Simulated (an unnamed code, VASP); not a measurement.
# Bi: VASP beside the unnamed code

```xyz
2
Lattice="2.2957 1.3254 3.9540 -2.2957 1.3254 3.9540 0.0000 -2.6509 3.9540" Properties=species:S:1:pos:R:3 pbc="T T T"
Bi    0.0000    0.0000    2.7744
Bi    0.0000    0.0000    9.0876
```

Change from the starting cell: equal xx and yy strain of +1 %, crystal datasets.

Alike in both runs: task electric field gradients; functional PBE; k mesh 11 × 11 × 11; occupations fermi-dirac, width 0.03 eV; no spin polarisation.

|  | VASP | unnamed code |
| --- | --- | --- |
| version | VASP 6.6.1 | unnamed code |
| potentials or method | VASP PAW PBE potentials, release 64 (Bi_d), cutoff 520 eV | all-electron PAW with datasets made for the crystal, scalar-relativistic |

```tsv
	VASP	unnamed code	unnamed code less VASP
pressure (GPa)	0.7	0.8	+0.07
traceless stress, the component that is largest in VASP (GPa)	0.36	0.36	0.000
rms of the force components (eV/Å)	0.070	0.067	-0.0035
size of Vzz on the site where it differs most (V/Å²)	40.6	42.5	+1.91
```

Atom by atom the forces differ by 0.003 eV/Å (rms over components). The unnamed code ran all-electron here, and VASP with PAW potentials.

Neither program's run includes spin-orbit coupling.

Cost of the runs:

|  | VASP | unnamed code |
| --- | --- | --- |
| wall time | not given | 9.8 s |
| run on | 1 core | 1 thread |
| processor | Intel Xeon Platinum 8375C (Ice Lake) | Intel Xeon 6975P-C (Granite Rapids) |
| launch command | `mpirun -np 1 vasp_std > vasp.out` | `dft run input.yaml --threads 1 --pin off --max-ram 3072MiB --backend cpu --events-out ev --progress --plain --runs-dir out` |

Each time is that of a single run on a shared host, so it is rough. A time includes anything else that the run computed. The unnamed code was a development build. These times show the scale of the cost.
